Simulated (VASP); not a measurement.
Wanted: the native input for a VASP 6.6.1 run.

| Item | Value |
| --- | --- |
| Task | relaxation of cell and atoms |
| Functional | PBE |
| Potentials or basis | VASP PAW PBE potentials, release 64 (Nb_sv, Si, B) |
| Cutoff | 500 eV |
| k mesh | 6 × 6 × 6 |
| Occupations | gaussian, width 0.1 eV |
| Spin | no spin polarisation |
| Dipole correction | no |
| Further INCAR settings | ALGO = Normal; EDIFF = 1e-07; IBRION = 2; EDIFFG = -0.04; NSW = 90; ISIF = 3 |

The structure of NbSiB3 lies in POSCAR:

```
NbSiB3
1.0
    3.6752257400      0.0000000000      0.0000000000
    0.0000000000      3.6752257400      0.0000000000
    0.0000000000      0.0000000000      3.6752257400
Nb Si B
1 1 3
Direct
    0.0000000000      0.0000000000      0.0000000000
    0.5000000000      0.5000000000      0.5000000000
    0.5000000000      0.5000000000      0.0000000000
    0.5000000000      0.0000000000      0.5000000000
    0.0000000000      0.5000000000      0.5000000000
```

The cell was generated, and may not be a known phase.

One way to write it, as run:

INCAR

```
PREC     = Accurate       # precision mode
ENCUT    = 500            # plane-wave cutoff, eV
EDIFF    = 1E-7           # SCF threshold, eV
ISMEAR   = 0              # smearing method
SIGMA    = 0.1            # smearing width, eV
LREAL    = F              # projectors in reciprocal space
LASPH    = T              # aspherical terms in the spheres
NELM     = 120            # most SCF steps
ALGO     = Normal         # electronic algorithm
ISIF     = 3              # what is computed and relaxed
LWAVE    = F              # write WAVECAR
LCHARG   = F              # write CHGCAR
GGA      = PE             # functional
IBRION   = 2              # ionic algorithm
NSW      = 90             # ionic steps
EDIFFG   = -0.04          # ionic threshold
GGA_COMPAT= F            
NELMIN   = 4
```

KPOINTS

```
regular mesh
0
Gamma
  6 6 6
```

Potentials or basis: VASP PAW PBE potentials, release 64 (Nb_sv, Si, B).

Run with:

```console
$ cat potpaw_PBE.64/Nb_sv/POTCAR potpaw_PBE.64/Si/POTCAR potpaw_PBE.64/B/POTCAR > POTCAR
$ mpirun -np 1 vasp_std > vasp.out
```

It gave:

- Relaxed volume: 11.44 Å³/atom
- Relaxed cell: a = 3.853 Å, b = 3.853 Å, c = 3.853 Å, α = 90.00°, β = 90.00°, γ = 90.00°
- Space group after relaxing (to 0.1 Å): Pm-3m (No. 221)
- Energy gained by relaxing: 118.4 meV/atom
- Ionic steps: 3
- Pressure after relaxing: -0.1 GPa
- Band gap on the k mesh: zero (bands 13 and 14 overlap by 1.73 eV)

Caveat: the volume moved by over 15 % at a fixed basis, so the end points are rough; the highest band is partly filled, so the run has too few bands.

It took 60 s on 1 thread of Intel(R) Xeon(R) Processor (Emerald Rapids) (shared host), peak memory 0.17 GiB.
